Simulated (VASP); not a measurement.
# BaGa2H2 (P-3m1) in VASP: further runs

Runs on BaGa2H2. Level: LDA. Tasks: single point.

Everything below comes from runs of VASP 6.6.1. Logs are shortened: lines on timing, memory, paths and dates and some standing lists are left out, and cuts for length are marked.

## 1. The cell of the first run

The structure is trigonal, space group P-3m1 (No. 164). The conventional cell has a = 4.529 Å, b = 4.529 Å, c = 4.899 Å, α = 90.00°, β = 90.00°, γ = 120.00°. Within 3.5 Å of Ba (site symmetry -3m) lie 6 H at 2.68 Å and 6 Ga at 3.48 Å. Within 2.2 Å of Ga (site symmetry 3m) lie 1 H at 1.69 Å. H (site symmetry 3m) has 1 Ga at 1.69 Å within 2.2 Å.

## 2. Single point, LDA

The input, INCAR:

```
SYSTEM = BaGa2H2
PREC = Accurate
ENCUT = 520
EDIFF = 1E-6
ISMEAR = 0
SIGMA = 0.15
LREAL = .False.
LASPH = .True.
NELM = 100
ALGO = Normal
ISIF = 2
LWAVE = .False.
LCHARG = .True.
LELF = .True.
LVHAR = .True.
NBANDS = 27
```

The input, KPOINTS:

```
Automatic mesh
0
Gamma
  15 15 12
  0 0 0
```

The input, POSCAR:

```
BaGa2H2
1.0
    4.5285988553      0.0000000000      0.0000000000
   -2.2642994276      3.9218816522      0.0000000000
    0.0000000000      0.0000000000      4.8991000000
Ba Ga H
1 2 2
Direct
    0.0000000000      0.0000000000      0.0000000000
    0.3333333333      0.6666666667      0.4680000000
    0.6666666667      0.3333333333      0.5320000000
    0.3333333333      0.6666666667      0.1232000000
    0.6666666667      0.3333333333      0.8768000000
```

Potentials or basis: VASP PAW LDA potentials, release 64 (Ba_sv, Ga_d, H).

On the command line:

```bash
$ cat potpaw_LDA.64/Ba_sv/POTCAR potpaw_LDA.64/Ga_d/POTCAR potpaw_LDA.64/H/POTCAR > POTCAR
$ mpirun -np 1 vasp_std > vasp.out
```

OUTCAR:

```text
SYSTEM = BaGa2H2
   PREC = Accurate
   ENCUT = 520
   EDIFF = 1E-6
   ISMEAR = 0
   LREAL = .False.
   LASPH = .True.
   NELM = 100
   ISIF = 2

 ion  position               nearest neighbor table
   1  0.000  0.000  0.000-   4 2.68   5 2.68   4 2.68   5 2.68   5 2.68   4 2.68   2 3.48   3 3.48
                             2 3.48   3 3.48   2 3.48   3 3.48   3 3.69   2 3.69   2 3.69   3 3.69
   2  0.333  0.667  0.468-   4 1.69   3 2.63   3 2.63   3 2.63   1 3.48   1 3.48   1 3.48   1 3.69
                             1 3.69   1 3.69
   3  0.667  0.333  0.532-   5 1.69   2 2.63   2 2.63   2 2.63   1 3.48   1 3.48   1 3.48   1 3.69
                             1 3.69   1 3.69
   4  0.333  0.667  0.123-   2 1.69   1 2.68   1 2.68   1 2.68
   5  0.667  0.333  0.877-   3 1.69   1 2.68   1 2.68   1 2.68

  LATTYP: Found a hexagonal cell.
 ALAT       =     4.5285988553
 C/A-ratio  =     1.0818136374

  Lattice vectors:

 A1 = (   4.5285988553,   0.0000000000,   0.0000000000)
 A2 = (  -2.2642994276,   3.9218816522,   0.0000000000)
 A3 = (   0.0000000000,   0.0000000000,   4.8991000000)

Analysis of symmetry for initial positions (statically):
=====================================================================
 Subroutine PRICEL returns:
 Original cell was already a primitive cell.

 Routine SETGRP: Setting up the symmetry group for a
 hexagonal supercell.

 Subroutine GETGRP returns: Found 12 space group operations
 (whereof 12 operations were pure point group operations)
 out of a pool of 24 trial point group operations.

The static configuration has the point symmetry D_3d.

Analysis of symmetry for dynamics (positions and initial velocities):
=====================================================================
 Subroutine PRICEL returns:
 Original cell was already a primitive cell.

 Routine SETGRP: Setting up the symmetry group for a
 hexagonal supercell.

 Subroutine GETGRP returns: Found 12 space group operations
 (whereof 12 operations were pure point group operations)
 out of a pool of 24 trial point group operations.

The dynamic configuration has the point symmetry D_3d.

 Subroutine INISYM returns: Found 12 space group operations
 (whereof 12 operations are pure point group operations),
 and found     1 'primitive' translations

----------------------------------------------------------------------------------------

                                     Primitive cell

  volume of cell :      87.0111

  direct lattice vectors                    reciprocal lattice vectors
     4.528598855  0.000000000  0.000000000     0.220818852  0.127489824  0.000000000
    -2.264299428  3.921881652  0.000000000     0.000000000  0.254979647  0.000000000
     0.000000000  0.000000000  4.899100000     0.000000000  0.000000000  0.204119124

  length of vectors
     4.528598855  4.528598855  4.899100000     0.254979647  0.254979647  0.204119124

  position of ions in fractional coordinates (direct lattice)
     0.000000000  0.000000000  0.000000000
     0.333333333  0.666666667  0.468000000
     0.666666667  0.333333333  0.532000000
     0.333333333  0.666666667  0.123200000
     0.666666667  0.333333333  0.876800000

  ion indices of the primitive-cell ions
   primitive index   ion index
                 1           1
                 2           2
                 3           3
                 4           4
                 5           5

----------------------------------------------------------------------------------------

 KPOINTS: Automatic mesh

Automatic generation of k-mesh.
 Grid dimensions read from file:
 generate k-points for:   15   15   12

 Generating k-lattice:

  Cartesian coordinates                     Fractional coordinates (reciprocal lattice)
     0.014721257  0.008499322  0.000000000     0.066666667 -0.000000000  0.000000000
     0.000000000  0.016998643  0.000000000     0.000000000  0.066666667  0.000000000
     0.000000000  0.000000000  0.017009927     0.000000000  0.000000000  0.083333333

  Length of vectors
     0.016998643  0.016998643  0.017009927

  Shift w.r.t. Gamma in fractional coordinates (k-lattice)
     0.000000000  0.000000000  0.000000000

 Subroutine IBZKPT returns following result:
 ===========================================

 Found    284 irreducible k-points:

 Following reciprocal coordinates:
            Coordinates               Weight
  0.000000  0.000000  0.000000      1.000000
  0.066667  0.000000  0.000000      6.000000
  0.133333  0.000000  0.000000      6.000000
  0.200000  0.000000  0.000000      6.000000
  0.266667  0.000000  0.000000      6.000000
  0.333333  0.000000  0.000000      6.000000
[... 16 lines left out ...]
  0.333333  0.200000  0.000000     12.000000
  0.400000  0.200000  0.000000      6.000000
 [... further k-points ...]
   k-points           NKPTS =    284   k-points in BZ     NKDIM =    284   number of bands    NBANDS=     27
   number of dos      NEDOS =    301   number of ions     NIONS =      5
   total plane-waves  NPLWV =  46656
   dimension x,y,z NGX =    36 NGY =   36 NGZ =   36
   dimension x,y,z NGXF=    72 NGYF=   72 NGZF=   72
   ions per type =               1   2   2
   NGX,Y,Z   is equivalent  to a cutoff of  13.22, 13.22, 12.22 a.u.
   NGXF,Y,Z  is equivalent  to a cutoff of  26.43, 26.43, 24.43 a.u.
 SYSTEM =  BaGa2H2
   PREC   = accura    normal or accurate (medium, high low for compatibility)
   ISTART =      0    job   : 0-new  1-cont  2-samecut
   ICHARG =      2    charge: 1-file 2-atom 10-const
   ISPIN  =      1    spin polarized calculation?
   LNONCOLLINEAR =      F non collinear calculations
   LSORBIT =      F    spin-orbit coupling
   LASPH  =      T    aspherical Exc in radial PAW
   ENCUT  =  520.0 eV  38.22 Ry    6.18 a.u.   8.42  8.42  9.11*2*pi/ulx,y,z
   NELM   =    100;   NELMIN=  2; NELMDL= -5     # of ELM steps
   EDIFF  = 0.1E-05   stopping-criterion for ELM
   LREAL  =      F    real-space projection
   EDIFFG = 0.1E-04   stopping-criterion for IOM
   NSW    =      0    number of steps for IOM
   IBRION =     -1    ionic relax: 0-MD 1-quasi-New 2-CG
   NFREE  =      0    steps in history (QN), initial steepest desc. (CG)
   ISIF   =      2    stress and relaxation
   ISYM   =      2    0-nonsym 1-usesym 2-fastsym
   POTIM  = 0.5000    time-step for ionic-motion
   TEBEG  =    0.0;   TEEND  =   0.0 temperature during run
   PSTRESS=    0.0 pullay stress
   NELECT =      38.0000    total number of electrons
   NUPDOWN=      -1.0000    fix difference up-down
   EMIN   =  10.00;   EMAX   =-10.00  energy-range for DOS
   EFERMI =   0.00;   METHOD = LEGACY
   ISMEAR =     0;   SIGMA  =   0.15  broadening in eV -4-tet -1-fermi 0-gaus
   EFERMI_NEDOS =   21; number of points for ismear=-14 and -15
   IALGO  =     38    algorithm
   IMIX   =      4    mixing-type and parameters
     AMIX     =   0.40;   BMIX     =  1.00
     AMIX_MAG =   1.60;   BMIX_MAG =  1.00
  volume/ion in A,a.u.               =      17.40       117.44
  Fermi-wavevector in a.u.,A,eV,Ry     =   1.242065  2.347163 20.990070  1.542727
  Thomas-Fermi vector in A             =   2.376436
   LORBIT       =      0    0 simple, 1 ext, 2 COOP (PROOUT), +10 PAW based schemes
   GGA     = CA    functional components
   LHFCALC =     F    Hartree Fock is set to
   AEXX    =    0.0000 exact exchange contribution
   IVDW    =     0    specifies the selected vdW correction
   LEPSILON=     F    determine dielectric tensor
   LRPA    =     F    only Hartree local field effects (RPA)
 non-spin polarized calculation
 Gauss-broadening in eV      SIGMA  =   0.15
  energy-cutoff  :      520.00
  volume of cell :       87.01
 maximum number of plane-waves:      2376
 NGX is ok and might be reduce to    36

 number of electron      37.9999986 magnetization

 Free energy of the ion-electron system (eV)
  ---------------------------------------------------
  ext. energy  EPLUGINS =         0.00000000
  ---------------------------------------------------
  free energy    TOTEN  =       -18.89956787 eV

  energy without entropy =      -18.89674574  energy(sigma->0) =      -18.89815681

 E-fermi :   3.4586     XC(G=0): -10.0577

 val. band max:        3.4534602177   @ k =   0.4000   0.0000   0.0000
 cond. band min:       3.4799232978   @ k =   0.0000   0.0000   0.5000
 fundamental gap:      0.0264630801
 Fermi energy:         3.4585679546

 k-point     1 :       0.0000    0.0000    0.0000
  band No.  band energies     occupation
      1     -24.3546      2.00000
      2     -11.4336      2.00000
      3     -11.3148      2.00000
      4     -11.3148      2.00000
      5     -11.3147      2.00000
      6     -11.3147      2.00000
[... 19 lines left out ...]
     26       7.6113      0.00000
     27       7.6755      0.00000

 k-point     2 :       0.0667    0.0000    0.0000
  band No.  band energies     occupation
      1     -24.3532      2.00000
      2     -11.4333      2.00000
      3     -11.3283      2.00000
      4     -11.3274      2.00000
      5     -11.3074      2.00000
      6     -11.3069      2.00000
[... 19 lines left out ...]
     26       7.5435      0.00000
     27       8.0225      0.00000

 k-point     3 :       0.1333    0.0000    0.0000
  band No.  band energies     occupation
      1     -24.3492      2.00000
      2     -11.4325      2.00000
      3     -11.3474      2.00000
      4     -11.3433      2.00000
      5     -11.3055      2.00000
      6     -11.3012      2.00000
[... 19 lines left out ...]
     26       7.8686      0.00000
     27       8.6907      0.00000

 k-point     4 :       0.2000    0.0000    0.0000
  band No.  band energies     occupation
      1     -24.3433      2.00000
      2     -11.4314      2.00000
      3     -11.3683      2.00000
      4     -11.3598      2.00000
      5     -11.3075      2.00000
      6     -11.2959      2.00000
[... 19 lines left out ...]
     26       8.3884      0.00000
     27       9.4637      0.00000

 k-point     5 :       0.2667    0.0000    0.0000
  band No.  band energies     occupation
      1     -24.3365      2.00000
      2     -11.4303      2.00000
      3     -11.3877      2.00000
      4     -11.3747      2.00000
      5     -11.3114      2.00000
      6     -11.2914      2.00000
[... 19 lines left out ...]
     26       9.0667      0.00000
     27       9.7086      0.00000

 k-point     6 :       0.3333    0.0000    0.0000
  band No.  band energies     occupation
      1     -24.3300      2.00000
      2     -11.4293      2.00000
      3     -11.4037      2.00000
      4     -11.3868      2.00000
      5     -11.3155      2.00000
      6     -11.2885      2.00000
[... 444 lines left out ...]
      1     -24.3285      2.00000
      2     -11.4306      2.00000
      3     -11.4093      2.00000
      4     -11.3896      2.00000
      5     -11.3279      2.00000
      6     -11.2722      2.00000
[... 19 lines left out ...]
     26       8.5627      0.00000
     27       9.9168      0.00000

 k-point    22 :       0.2667    0.2000    0.0000
  band No.  band energies     occupation
      1     -24.3237      2.00000
      2     -11.4356      2.00000
      3     -11.4160      2.00000
      4     -11.3953      2.00000
      5     -11.3368      2.00000
      6     -11.2635      2.00000
[... 19 lines left out ...]
     26       9.0558      0.00000
     27       9.9535      0.00000

 k-point    23 :       0.3333    0.2000    0.0000
  band No.  band energies     occupation
      1     -24.3204      2.00000
      2     -11.4421      2.00000
      3     -11.4165      2.00000
      4     -11.3986      2.00000
      5     -11.3435      2.00000
      6     -11.2568      2.00000
[... 19 lines left out ...]
     26       9.6320      0.00000
     27      10.4252      0.00000

 k-point    24 :       0.4000    0.2000    0.0000
  band No.  band energies     occupation
      1     -24.3193      2.00000
      2     -11.4447      2.00000
      3     -11.4162      2.00000
      4     -11.3997      2.00000
      5     -11.3460      2.00000
      6     -11.2541      2.00000
[... 19 lines left out ...]
     26       9.8698      0.00000
     27      11.2255      0.00000

 [... further k-points ...]

------------------------ aborting loop because EDIFF is reached ----------------------------------------

  FORCE on cell =-STRESS in cart. coord.  units (eV):
  Direction    XX          YY          ZZ          XY          YZ          ZX
  --------------------------------------------------------------------------------------
  -------------------------------------------------------------------------------------
  Total       -1.7156996     -1.7156996     -1.5190127     -0.0000000      0.0000000      0.0000000
  in kB      -31.5920043    -31.5920043    -27.9703147     -0.0000000      0.0000000      0.0000000
  external PRESSURE =     -30.3847744 kB  Pullay stress =       0.0000000 kB

 VOLUME and BASIS-vectors are now :
 -----------------------------------------------------------------------------
  energy-cutoff  :      520.00
  volume of cell :       87.01
      direct lattice vectors                 reciprocal lattice vectors
     4.528598855  0.000000000  0.000000000     0.220818852  0.127489824  0.000000000
    -2.264299428  3.921881652  0.000000000     0.000000000  0.254979647  0.000000000
     0.000000000  0.000000000  4.899100000     0.000000000  0.000000000  0.204119124

 POSITION                                       TOTAL-FORCE (eV/Angst)
 -----------------------------------------------------------------------------------
      0.00000      0.00000      0.00000        -0.000000      0.000000      0.000000
     -0.00000      2.61459      2.29278        -0.000000     -0.000000      0.050504
      2.26430      1.30729      2.60632         0.000000      0.000000     -0.050504
     -0.00000      2.61459      0.60357        -0.000000     -0.000000      0.048048
      2.26430      1.30729      4.29553        -0.000000      0.000000     -0.048048
 -----------------------------------------------------------------------------------
    total drift:                               -0.000000      0.000000      0.000000

  FREE ENERGIE OF THE ION-ELECTRON SYSTEM (eV)
  ---------------------------------------------------
  free  energy   TOTEN  =       -18.8995678690 eV

  energy  without entropy=      -18.8967457423  energy(sigma->0) =      -18.89815681
```

Wall time 3.7 min (1 thread of Intel Xeon 6975P-C (Granite Rapids), shared host); peak memory 0.67 GiB.

What came out:

| Property | Result |
| --- | --- |
| Free energy | -18.8996 eV |
| Pressure | -3.0 GPa |
| Largest force | 0.051 eV/Å |
| Band gap on the k mesh | zero (bands 19 and 20 overlap by 0.65 eV) |

Forces on the atoms (eV/Å):
```
Ba   0.000  0.000  0.000
Ga   0.000  0.000  0.051
Ga   0.000  0.000 -0.051
H    0.000  0.000  0.048
H    0.000  0.000 -0.048
```

Stress tensor (GPa, compression positive):
```
-3.16  0.00  0.00
 0.00 -3.16  0.00
 0.00  0.00 -2.80
```

Caveat: the cell stands under tension; spin-orbit coupling is left out, which moves the levels of the heavy elements.

## 3. Single point, LDA

The input, INCAR:

```
SYSTEM = BaGa2H2
  PREC = Accurate
  ENCUT = 520
  EDIFF = 1E-6
  ISMEAR = 0
  SIGMA = 0.15
  LREAL = .False.
  LASPH = .True.
  NELM = 100
  ALGO = Normal
  ISIF = 2
  LWAVE = .False.
  LCHARG = .True.
  GGA = CA
  LELF = .True.
  LVHAR = .True.
  NBANDS = 27
```

The input, KPOINTS:

```
regular mesh
0
Gamma
  12 12 10
  0 0 0
```

POSCAR is that of step 2.

Potentials or basis: VASP PAW LDA potentials, release 64 (Ba_sv, Ga_d, H).

On the command line:

```bash
$ cat potpaw_LDA.64/Ba_sv/POTCAR potpaw_LDA.64/Ga_d/POTCAR potpaw_LDA.64/H/POTCAR > POTCAR
$ mpirun -np 1 vasp_std > vasp.out
```

Wall time 2.1 min (1 thread of Intel Xeon 6975P-C (Granite Rapids), shared host); peak memory 0.45 GiB.

The run converged. Its results:

```yaml
Free_energy: -18.8993 eV
Pressure: -3.0 GPa
Largest_force: 0.051 eV/Å
Band_gap_on_the_k_mesh: zero (bands 19 and 20 overlap by 0.67 eV)
```

Forces in eV/Å, atoms in the order of the input:
```
Ba   0.000  0.000  0.000
Ga   0.000  0.000  0.051
Ga   0.000  0.000 -0.051
H    0.000  0.000  0.047
H    0.000  0.000 -0.047
```

Stress tensor (GPa, compression positive):
```
-3.18  0.00  0.00
 0.00 -3.18  0.00
 0.00  0.00 -2.79
```

Levels at points of the mesh, in eV from the Fermi level:
```
           k point  band 17  band 18  band 19  band 20  band 21  band 22
(0.00, 0.00, 0.00)    -3.27    -0.54    -0.54     0.39     3.54     3.79
(0.50, 0.00, 0.00)    -3.05    -1.85    -0.79    -0.23     1.77     2.91
(0.00, 0.00, 0.50)    -2.16     0.01     0.45     0.45     1.32     1.32
(0.50, 0.00, 0.50)    -3.98    -3.14    -1.55     1.86     3.97     4.38
```

Caveat: the cell stands under tension; spin-orbit coupling is left out, which moves the levels of the heavy elements.

The gap in the log of VASP goes by the Fermi energy; the results here count the filled bands.